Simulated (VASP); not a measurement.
## H: single point with PBE

Crystal: H.

```
CELL_PARAMETERS angstrom
5.69853 0.00000 0.00000
-2.84927 4.93507 0.00000
0.00000 0.00000 4.35190
ATOMIC_POSITIONS crystal
H 0.33333 0.66667 0.25000
H 0.66667 0.33333 0.75000
```

* Program: VASP 6.6.1
* Task: single point
* Functional: PBE
* Potentials or basis: VASP PAW PBE potentials, release 64 (H)
* Cutoff: 520 eV
* k mesh: 6 × 6 × 6
* Occupations: gaussian, width 0.05 eV
* Spin: collinear spin
* Starting moments: [1.05, 1.05] μB

* Pressure: 0.0 GPa
* Band gap on the k mesh: 6.81 eV (least direct gap 7.19 eV)
* Net moment: 2.00 μB per cell
* Site moments: H +0.38 μB
* Valence electrons inside the program's atomic spheres: H 0.38

Levels at points of the mesh, in eV from the valence-band top:
Spin up:
```
           k point  band 1  band 2  band 3  band 4  band 5  band 6  band 7
(0.00, 0.00, 0.00)   -0.82    0.00    7.62    9.60    9.60   10.52   10.52
(0.50, 0.00, 0.00)   -0.53   -0.27    6.95    8.51    8.89   11.24   12.29
(0.00, 0.00, 0.50)   -0.29   -0.29    7.88    7.88   11.30   11.30   11.30
(0.50, 0.00, 0.50)   -0.25   -0.25    7.73    7.73    9.77    9.77   10.42
```
Spin down:
```
           k point  band 1  band 2  band 3  band 4  band 5
(0.00, 0.00, 0.00)    9.26   14.58   14.58   15.81   16.36
(0.50, 0.00, 0.00)   10.00   11.84   13.76   15.06   17.90
(0.00, 0.00, 0.50)   11.22   11.22   16.52   16.52   16.52
(0.50, 0.00, 0.50)   11.97   11.97   13.70   13.70   15.73
```

It took 64 s on 1 thread of AMD EPYC 9755 128-Core Processor, on a shared host, peak memory 0.24 GiB.

Caveat: the nearest neighbours stand farther apart than a usual bond. A k mesh can miss the band edges.
